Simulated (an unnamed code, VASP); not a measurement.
## Zr2H6Pb in VASP and in the unnamed code

```
CELL_PARAMETERS angstrom
0.00000 4.50293 4.50293
4.50293 0.00000 4.50293
4.50293 4.50293 0.00000
ATOMIC_POSITIONS crystal
Zr 0.75000 0.75000 0.75000
Zr 0.25000 0.25000 0.25000
H 0.50000 0.00000 0.00000
H 0.00000 0.50000 0.50000
H 0.00000 0.50000 0.00000
H 0.50000 0.00000 0.50000
H 0.00000 0.00000 0.50000
H 0.50000 0.50000 0.00000
Pb 0.00000 0.00000 0.00000
```

Change from the starting cell: ordered vacancies on the A sites of perovskite (Fm-3m, No. 225).

Alike in both runs: task relaxation of cell and atoms; functional PBE; k mesh 4 × 4 × 4; occupations gaussian, width 0.1 eV; no spin polarisation.

```csv
,VASP,unnamed code
version,VASP 6.6.1,unnamed code
potentials or method,"VASP PAW PBE potentials, release 64 (Zr_sv, H, Pb_d), cutoff 600 eV","scalar-relativistic, plane waves, PAW"
valence electrons in the cell,44,44
```

|  | VASP | unnamed code | unnamed code less VASP |
| --- | --- | --- | --- |
| gap on the k mesh at the Fermi level, each at its own relaxed structure (eV) | none | none | - |
| relaxed volume (Å³/atom) | 13.58 | 13.56 | -0.016 |
| relaxed cell length with the largest relative difference (Å) | 5.570 | 5.568 | -0.0021 |

A gap of «none» marks a metal or a gap that the smearing closes.

Spin-orbit coupling is off throughout. Noted on VASP's run: the volume moved by over 15 %.

Time and hardware:

- unnamed code: 23 s of wall time on 1 thread of an Arm Neoverse V1, started by `dft run input.yaml --threads 1 --pin off --max-ram 2048MiB --backend cpu --events-out ev --progress --plain --runs-dir out`.

Each time is that of a single run on a shared host, so it is rough. The unnamed code's time covers its whole relaxation, of 8 steps. The unnamed code was a development build.
